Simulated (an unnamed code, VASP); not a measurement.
**W: VASP beside the unnamed code**

The input INCAR:

```
SYSTEM = W
ALGO     = Fast           ! electronic algorithm
EDIFF    = 1E-7           ! SCF threshold, eV
ENCUT    = 520            ! plane-wave cutoff, eV
ISIF     = 2              ! what is computed and relaxed
ISMEAR   = 0              ! smearing method
LASPH    = .TRUE.         ! aspherical terms in the spheres
LCHARG   = .FALSE.        ! write CHGCAR
LREAL    = .FALSE.        ! projectors in reciprocal space
LWAVE    = .FALSE.        ! write WAVECAR
NBANDS   = 13             ! bands
NELM     = 60             ! most SCF steps
PREC     = Accurate       ! precision mode
SIGMA    = 0.15           ! smearing width, eV
```

File KPOINTS:

```
k-points
0
G
  22 22 22
  0 0 0
```

The input POSCAR:

```
W
1.0
   -2.0616282400      1.6558081056      1.6558081056
    1.6558081056     -2.0616282400      1.6558081056
    1.6558081056      1.6558081056     -2.0616282400
W
1
Direct
    0.0000000000      0.0000000000      0.0000000000
```

Input for the unnamed code:

```yaml
crystal:
  lattice:
    - [-2.06162824, 1.6558081056, 1.6558081056]
    - [1.6558081056, -2.06162824, 1.6558081056]
    - [1.6558081056, 1.6558081056, -2.06162824]
  atoms:
    - { symbol: W, position: [0.0, 0.0, 0.0] }
basis:
  ecutwfc: 420
kpoints:
  mp_grid: { grid: [22, 22, 22] }
hamiltonian:
  xc: lda
  pseudopotentials: { kind: paw, paw: { folder: soft_1 } }
scf:
  occupations: { method: gaussian, width: 0.15 }
output:
  forces: true
  stress: true
  eigenvalues: true
```

Alike in both runs: task single point; functional LDA; k mesh 22 × 22 × 22; occupations gaussian, width 0.15 eV; no spin polarisation.

|  | VASP | unnamed code |
| --- | --- | --- |
| version | VASP 6.6.1 | unnamed code |
| potentials or method | VASP PAW LDA potentials, release 64 (W_sv) | scalar-relativistic, plane waves, PAW |
| plane-wave cutoff (eV) | 520 | 420 |
| valence electrons in the cell | 14 | 14 |

VASP gave:

```
gap on the k mesh at the Fermi level (eV)                     : none
pressure (GPa)                                                : 23.3
traceless stress, the component that is largest in VASP (GPa) : 63.25
```

Q: What did the unnamed code give for the same quantities?

A: gap on the k mesh at the Fermi level (eV): none; pressure (GPa): 18.9; traceless stress, the component that is largest in VASP (GPa): 59.60.

The unnamed code warns that its potentials were made for another functional, while VASP's fit it. LDA's correlation is that of Perdew and Zunger in VASP and of Perdew and Wang (1992) in the unnamed code. A gap of «none» marks a metal or a gap that the smearing closes.

Neither program's run includes spin-orbit coupling.

How long it took:

|  | VASP | unnamed code |
| --- | --- | --- |
| wall time | not given | 17 s |
| run on | 1 core | 1 thread |
| processor | Intel Xeon 6975P-C | Arm Neoverse V1 |
| launch command | `mpirun -np 1 vasp_std > vasp.out` | `dft run input.yaml --threads 1 --pin off --max-ram 2048MiB --backend cpu --events-out ev --progress --plain --runs-dir out` |

Each run was timed once on a shared host, so it is rough. A time includes anything else that the run computed. The unnamed code was a development build.
